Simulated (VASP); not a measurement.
# TiAl14O24 (a cell with a defect) in VASP: a series of runs

Runs on TiAl14O24 (a cell with a defect). Level: PBE. Tasks: relaxation of the atoms.

Everything below comes from runs of VASP 6.6.1. Logs are shortened: lines on timing, memory, paths and dates and some standing lists are left out, and cuts for length are marked.

### 1 The cell of the first run

The cell holds a defect, 39 atoms: a = 5.181 Å, b = 10.361 Å, c = 10.361 Å, α = 55.29°, β = 55.29°, γ = 55.29°.

### 2 Relaxation of the atoms, PBE

Input file INCAR:

```
ALGO = Normal ; EDIFF = 1E-7
EDIFFG = -0.02 ; ENCUT = 520
GGA = PE ; GGA_COMPAT = False
IBRION = 2 ; ISIF = 2
ISMEAR = -1 ; LASPH = True
LCHARG = False ; LREAL = Auto
LWAVE = False ; NELECT = 200.0
NELM = 120 ; NELMIN = 4
NSW = 90 ; PREC = Accurate
SIGMA = 0.01
```

Input file KPOINTS:

```
k-points
0
Gamma
  1 1 1
```

Input file POSCAR:

```
TiAl14O24
1.0
    2.4039417600      1.3879164200      4.3742070900
   -4.8078835200      2.7758328500      8.7484141900
    0.0000000000     -5.5516656900      8.7484141900
Ti Al O
1 14 24
Direct
    0.6478877100      0.3239438500      0.3239438500
    0.1478877100      0.0739438500      0.0739438500
    0.3521122900      0.1760561500      0.1760561500
    0.6478877100      0.3239438500      0.8239438500
    0.8521122900      0.4260561500      0.9260561500
    0.1478877100      0.0739438500      0.5739438500
    0.3521122900      0.1760561500      0.6760561500
    0.6478877100      0.8239438500      0.3239438500
    0.8521122900      0.9260561500      0.4260561500
    0.1478877100      0.5739438500      0.0739438500
    0.3521122900      0.6760561500      0.1760561500
    0.6478877100      0.8239438500      0.8239438500
    0.8521122900      0.9260561500      0.9260561500
    0.1478877100      0.5739438500      0.5739438500
    0.3521122900      0.6760561500      0.6760561500
    0.4438508600      0.0280745700      0.3750000000
    0.9438508600      0.1250000000      0.2780745700
    0.0561491400      0.3750000000      0.2219254300
    0.7500000000      0.2219254300      0.0280745700
    0.2500000000      0.2780745700      0.4719254300
    0.5561491400      0.4719254300      0.1250000000
    0.4438508600      0.0280745700      0.8750000000
    0.9438508600      0.1250000000      0.7780745700
    0.0561491400      0.3750000000      0.7219254300
    0.7500000000      0.2219254300      0.5280745700
    0.2500000000      0.2780745700      0.9719254300
    0.5561491400      0.4719254300      0.6250000000
    0.4438508600      0.5280745700      0.3750000000
    0.9438508600      0.6250000000      0.2780745700
    0.0561491400      0.8750000000      0.2219254300
    0.7500000000      0.7219254300      0.0280745700
    0.2500000000      0.7780745700      0.4719254300
    0.5561491400      0.9719254300      0.1250000000
    0.4438508600      0.5280745700      0.8750000000
    0.9438508600      0.6250000000      0.7780745700
    0.0561491400      0.8750000000      0.7219254300
    0.7500000000      0.7219254300      0.5280745700
    0.2500000000      0.7780745700      0.9719254300
    0.5561491400      0.9719254300      0.6250000000
```

Potentials or basis: VASP PAW PBE potentials, release 64 (Ti_sv, Al, O).

Command:

```sh
$ cat potpaw_PBE.64/Ti_sv/POTCAR potpaw_PBE.64/Al/POTCAR potpaw_PBE.64/O/POTCAR > POTCAR
$ mpirun -np 1 vasp_gam > vasp.out
```

OUTCAR:

```text
EDIFF = 1E-7
   EDIFFG = -0.02
   ENCUT = 520
   GGA = PE
   IBRION = 2
   ISIF = 2
   ISMEAR = -1
   LASPH = True
   LREAL = Auto
   NELECT = 200.0
   NELM = 120
   NELMIN = 4
   NSW = 90
   PREC = Accurate

 ion  position               nearest neighbor table
   1  0.648  0.324  0.324-  17 1.87  21 1.87  20 1.87  18 1.99  25 1.99  28 1.99   3 2.82   7 2.82
                            11 2.82
   2  0.148  0.074  0.074-  22 1.87  30 1.87  19 1.87  33 1.99  26 1.99  17 1.99   3 2.68  13 2.82
                             9 2.82   5 2.82   7 3.25  11 3.25   3 3.25
   3  0.352  0.176  0.176-  18 1.87  16 1.87  19 1.87  17 1.99  26 1.99  33 1.99   2 2.68   1 2.82
                             4 2.82   8 2.82   6 3.25  10 3.25   2 3.25
   4  0.648  0.324  0.824-  23 1.87  27 1.87  26 1.87  24 1.99  19 1.99  34 1.99   5 2.68   7 2.82
                             3 2.82  15 2.82  13 3.25   5 3.25
   5  0.852  0.426  0.926-  21 1.87  35 1.87  26 1.87  34 1.99  19 1.99  24 1.99   4 2.68  10 2.82
                            14 2.82   2 2.82  12 3.25   4 3.25
   6  0.148  0.074  0.574-  16 1.87  36 1.87  25 1.87  39 1.99  20 1.99  23 1.99   7 2.68   9 2.82
                            13 2.82   3 3.25  15 3.25   7 3.25
   7  0.352  0.176  0.676-  24 1.87  22 1.87  25 1.87  23 1.99  20 1.99  39 1.99   6 2.68   4 2.82
                             1 2.82  12 2.82   2 3.25  14 3.25   6 3.25
   8  0.648  0.824  0.324-  29 1.87  33 1.87  32 1.87  30 1.99  37 1.99  16 1.99   9 2.68  11 2.82
                            15 2.82   3 2.82  13 3.25   9 3.25
   9  0.852  0.926  0.426-  39 1.87  17 1.87  32 1.87  16 1.99  37 1.99  30 1.99   8 2.68   6 2.82
[... 23 lines left out ...]
  26  0.250  0.278  0.972-   4 1.87   5 1.87   2 1.99   3 1.99
  27  0.556  0.472  0.625-   4 1.87  14 1.99  15 1.99
  28  0.444  0.528  0.375-  14 1.87  11 1.87   1 1.99
  29  0.944  0.625  0.278-   8 1.87  11 1.99  10 1.99
  30  0.056  0.875  0.222-  11 1.87   2 1.87   8 1.99   9 1.99
  31  0.750  0.722  0.028-  11 1.87  10 1.87  13 1.99  12 1.99
  32  0.250  0.778  0.472-   8 1.87   9 1.87  14 1.99  15 1.99
  33  0.556  0.972  0.125-  13 1.87   8 1.87   2 1.99   3 1.99
  34  0.444  0.528  0.875-  10 1.87  15 1.87   5 1.99   4 1.99
  35  0.944  0.625  0.778-  12 1.87   5 1.87  15 1.99  14 1.99
  36  0.056  0.875  0.722-  15 1.87   6 1.87  12 1.99  13 1.99
  37  0.750  0.722  0.528-  15 1.87  14 1.87   9 1.99   8 1.99
  38  0.250  0.778  0.972-  12 1.87  13 1.87  10 1.99  11 1.99
  39  0.556  0.972  0.625-   9 1.87  12 1.87   6 1.99   7 1.99

  LATTYP: Found a base centered monoclinic cell.
 ALAT       =    14.1357249055
 B/A-ratio  =     0.6802457681
 C/A-ratio  =     0.3664920511
 COS(beta)  =    -0.1016821385

  Lattice vectors:

 A1 = (   7.2118252800,  -1.3879164300,  -4.3742071000)
 A2 = (   2.4039417600,   6.9395821100,  -4.3742071000)
 A3 = (   2.4039417600,   1.3879164200,   4.3742070900)

Analysis of symmetry for initial positions (statically):
=====================================================================
 Subroutine PRICEL returns:
[... 203 lines left out ...]
   LRPA    =     F    only Hartree local field effects (RPA)
 conjugate gradient relaxation of ions
 non-spin polarized calculation
  energy-cutoff  :      520.00
  volume of cell :      350.27
 maximum number of plane-waves:      4692
 NGX is ok and might be reduce to    40
   NGX = 19   NGY = 39   NGZ = 39

--------------------------------------- Ionic step        1  -------------------------------------------

 number of electron     200.0000034 magnetization

 Free energy of the ion-electron system (eV)
  ---------------------------------------------------
  ext. energy  EPLUGINS =         0.00000000
  ---------------------------------------------------
  free energy    TOTEN  =      -273.44536670 eV

  energy without entropy =     -273.44536670  energy(sigma->0) =     -273.44536670

------------------------ aborting loop because EDIFF is reached ----------------------------------------

  FORCE on cell =-STRESS in cart. coord.  units (eV):
  Direction    XX          YY          ZZ          XY          YZ          ZX
  --------------------------------------------------------------------------------------
  -------------------------------------------------------------------------------------
  Total       25.6720082     30.6804297     26.8575794     -5.4287480     -0.4159296      0.9411373
  in kB      117.4282496    140.3376442    122.8512590    -24.8320416     -1.9025347      4.3049262
  external PRESSURE =     126.8723843 kB  Pullay stress =       0.0000000 kB
[... 200 lines left out ...]
  FREE ENERGIE OF THE ION-ELECTRON SYSTEM (eV)
  ---------------------------------------------------
  free  energy   TOTEN  =      -275.7826044687 eV

  energy  without entropy=     -275.7826044687  energy(sigma->0) =     -275.78260447

[... ionic steps 4 to 18 ...]

--------------------------------------- Ionic step       19  -------------------------------------------

 number of electron     200.0000007 magnetization

------------------------ aborting loop because EDIFF is reached ----------------------------------------
[... 141 lines left out ...]
--------------------------------------- Ionic step       21  -------------------------------------------

 number of electron     200.0000006 magnetization

 Free energy of the ion-electron system (eV)
  ---------------------------------------------------
  ext. energy  EPLUGINS =         0.00000000
  ---------------------------------------------------
  free energy    TOTEN  =      -276.61089896 eV

  energy without entropy =     -276.61089896  energy(sigma->0) =     -276.61089896

 E-fermi :   6.3248     XC(G=0): -11.4774

 val. band max:        6.0688271547   @ k =   0.0000   0.0000   0.0000
 cond. band min:       9.1702053015   @ k =   0.0000   0.0000   0.0000
 fundamental gap:      3.1013781467
 Fermi energy:         6.3247625096

 k-point     1 :       0.0000    0.0000    0.0000
  band No.  band energies     occupation
      1     -50.4397      2.00000
      2     -26.8116      2.00000
      3     -26.7265      2.00000
      4     -26.6771      2.00000
      5     -13.6761      2.00000
      6     -12.7402      2.00000
[... 104 lines left out ...]
    111      14.7758      0.00000
    112      14.8259      0.00000
 [bands above 112 left out]

------------------------ aborting loop because EDIFF is reached ----------------------------------------

  FORCE on cell =-STRESS in cart. coord.  units (eV):
  Direction    XX          YY          ZZ          XY          YZ          ZX
  --------------------------------------------------------------------------------------
  -------------------------------------------------------------------------------------
  Total       29.8091198     35.2117766     32.9059377     -5.6300652      0.6584255     -1.6870240
  in kB      136.3521205    161.0648165    150.5175064    -25.7529017      3.0117533     -7.7167423
  external PRESSURE =     149.3114811 kB  Pullay stress =       0.0000000 kB
[... 54 lines left out ...]
  FREE ENERGIE OF THE ION-ELECTRON SYSTEM (eV)
  ---------------------------------------------------
  free  energy   TOTEN  =      -276.6108989604 eV

  energy  without entropy=     -276.6108989604  energy(sigma->0) =     -276.61089896

 reached required accuracy - stopping structural energy minimisation
```

Run time: 33 min. Hardware: 1 thread of Oxide Virtual Turin-like, shared host; peak memory 0.57 GiB.

What came out:

```
Free energy                  : -276.6109 eV
Energy gained by relaxing    : 81.2 meV/atom
Ionic steps                  : 21
Largest force after relaxing : 0.018 eV/Å
```

Forces on the atoms (eV/Å):
```
Ti   0.000  0.017  0.002
Al  -0.003  0.002 -0.006
Al  -0.013  0.001  0.011
Al  -0.004  0.002  0.000
Al   0.003  0.003  0.002
Al  -0.007  0.004  0.001
Al   0.006 -0.008  0.015
Al   0.004  0.002 -0.002
Al   0.003  0.003  0.000
Al   0.003 -0.001 -0.005
Al   0.005  0.006  0.006
Al   0.011 -0.001  0.008
Al   0.002 -0.005  0.005
Al  -0.001 -0.003 -0.003
Al  -0.001 -0.006 -0.004
O    0.001 -0.002  0.003
O    0.000 -0.009 -0.006
O    0.007 -0.003 -0.011
O    0.007 -0.003 -0.008
O   -0.005 -0.008  0.000
O   -0.004 -0.001 -0.004
O   -0.002  0.003 -0.002
O    0.012  0.004  0.002
O    0.000 -0.004 -0.001
O   -0.006  0.003 -0.002
O   -0.001 -0.002 -0.004
O   -0.004 -0.004 -0.005
O    0.007 -0.002 -0.008
O   -0.004  0.001  0.002
O   -0.007 -0.002  0.002
O   -0.003 -0.005  0.001
O   -0.006  0.002 -0.004
O    0.002  0.002  0.002
O    0.000 -0.001 -0.004
O   -0.008  0.003 -0.002
O    0.006  0.007  0.003
O    0.001  0.004  0.001
O   -0.001  0.000  0.009
O   -0.001  0.002  0.004
```

Step by step:
```tsv
step	energy change (eV)	largest force (eV/Å)	pressure (GPa)
1	0.0000	5.7543	12.69
2	-0.5509	6.0913	17.45
3	-2.3372	1.7287	13.79
4	-2.9266	0.8399	14.44
5	-2.9453	0.9381	14.67
6	-3.0947	0.5156	14.90
7	-3.0973	0.4677	14.86
8	-3.1373	0.3012	14.92
9	-3.1381	0.2525	14.91
10	-3.1540	0.1593	14.94
11	-3.1540	0.1641	14.94
12	-3.1609	0.1078	14.94
13	-3.1610	0.1094	14.95
14	-3.1639	0.0637	14.94
15	-3.1639	0.0632	14.94
16	-3.1650	0.0414	14.94
17	-3.1650	0.0434	14.94
18	-3.1654	0.0288	14.93
19	-3.1654	0.0289	14.93
20	-3.1655	0.0215	14.93
21	-3.1655	0.0182	14.93
```

Final structure:
```cif
data_structure
_symmetry_space_group_name_H-M 'P 1'
_symmetry_Int_Tables_number 1
_cell_length_a 5.1806
_cell_length_b 10.3613
_cell_length_c 10.3613
_cell_angle_alpha 55.294
_cell_angle_beta 55.294
_cell_angle_gamma 55.294
_cell_volume 350.27
loop_
_atom_site_label
_atom_site_type_symbol
_atom_site_fract_x
_atom_site_fract_y
_atom_site_fract_z
_atom_site_occupancy
Ti1 Ti 0.63861 0.33400 0.33991 1
Al1 Al 0.14876 0.07527 0.07381 1
Al2 Al 0.36159 0.17085 0.17395 1
Al3 Al 0.64191 0.33054 0.81461 1
Al4 Al 0.84563 0.42897 0.92376 1
Al5 Al 0.14349 0.08411 0.56916 1
Al6 Al 0.34765 0.17055 0.68133 1
Al7 Al 0.65157 0.81783 0.32538 1
Al8 Al 0.85097 0.92546 0.42571 1
Al9 Al 0.12683 0.56132 0.09705 1
Al10 Al 0.33594 0.68470 0.16965 1
Al11 Al 0.65426 0.82378 0.82086 1
Al12 Al 0.85924 0.92279 0.92516 1
Al13 Al 0.17465 0.56991 0.57053 1
Al14 Al 0.35837 0.67177 0.68062 1
O1 O 0.44454 0.02252 0.37903 1
O2 O 0.95570 0.12327 0.27142 1
O3 O 0.08084 0.36022 0.21635 1
O4 O 0.75440 0.21394 0.03303 1
O5 O 0.28166 0.26519 0.47229 1
O6 O 0.55611 0.47802 0.11882 1
O7 O 0.44686 0.02312 0.87948 1
O8 O 0.94167 0.12840 0.77531 1
O9 O 0.05404 0.37113 0.72485 1
O10 O 0.74479 0.20107 0.54458 1
O11 O 0.25069 0.28306 0.96091 1
O12 O 0.52683 0.48516 0.63334 1
O13 O 0.41293 0.53958 0.37047 1
O14 O 0.94922 0.64639 0.25559 1
O15 O 0.05455 0.87747 0.22390 1
O16 O 0.74961 0.71494 0.03375 1
O17 O 0.24777 0.78791 0.46481 1
O18 O 0.56053 0.97712 0.11832 1
O19 O 0.43719 0.52452 0.88548 1
O20 O 0.93279 0.63021 0.77692 1
O21 O 0.05751 0.87062 0.72637 1
O22 O 0.75579 0.71516 0.53466 1
O23 O 0.25555 0.79445 0.95818 1
O24 O 0.55682 0.96860 0.62457 1
```

Caveat: the k points lie up to 1.22 Å⁻¹ apart, too coarse for converged energies, forces and pressures; the cell carries a net charge on a neutralising background, which shifts energy and pressure; the cell is charged against a uniform background, so pressure and absolute levels hang on convention.

[end of part 1 of 2]
